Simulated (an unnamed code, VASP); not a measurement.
## One calculation of C, two programs

```
C
1.0
    -2.41040    2.41040    2.41040
     2.41040   -2.41040    2.41040
     2.41040    2.41040   -2.41040
C
8
Cartesian
  -0.7941 0.7971 0.7920
  1.6156 1.6303 1.6386
  0.7871 -0.7627 0.7966
  0.7604 0.8066 -0.8055
  1.6303 -1.6443 1.6332
  0.7827 0.7723 0.8269
  -1.6183 1.6272 1.6164
  1.6569 1.5943 -1.6775
```

Change from the starting cell: all atoms moved at random, sigma 0.02 Å a component; relaxed back.

Alike in both runs: task relaxation of cell and atoms; functional LDA; k mesh 6 × 6 × 6; occupations gaussian, width 0.05 eV; no spin polarisation.

|  | VASP | unnamed code |
| --- | --- | --- |
| version | VASP 6.6.1 | unnamed code |
| potentials or method | VASP PAW LDA potentials, release 64 (C) | scalar-relativistic, plane waves, PAW |
| plane-wave cutoff (eV) | 600 | 420 |
| valence electrons in the cell | 32 | 32 |

VASP gave:

```
gap on the k mesh at the Fermi level, each at its own relaxed structure (eV)  : 2.89
relaxed volume (Å³/atom)                                                      : 7.01
relaxed length of the cell vector where the two differ most in proportion (Å) : 4.177
```

Q: Estimate the unnamed code's values.

A: gap on the k mesh at the Fermi level, each at its own relaxed structure (eV): 2.91; relaxed volume (Å³/atom): 7.00; relaxed length of the cell vector where the two differ most in proportion (Å): 4.175.

LDA's correlation is that of Perdew and Zunger in VASP and of Perdew and Wang (1992) in the unnamed code.

How long it took:

- unnamed code: 36 s of wall time on 2 threads of an Arm Neoverse V2, started by `dft run input.yaml --threads 2 --pin off --max-ram 5120MiB --backend cpu --events-out ev --progress --plain --runs-dir out`.

Each run was timed once on a host shared with other jobs, which can slow it. The unnamed code's time covers its whole relaxation, of 5 steps. The unnamed code was a development build. These times show the scale of the cost.
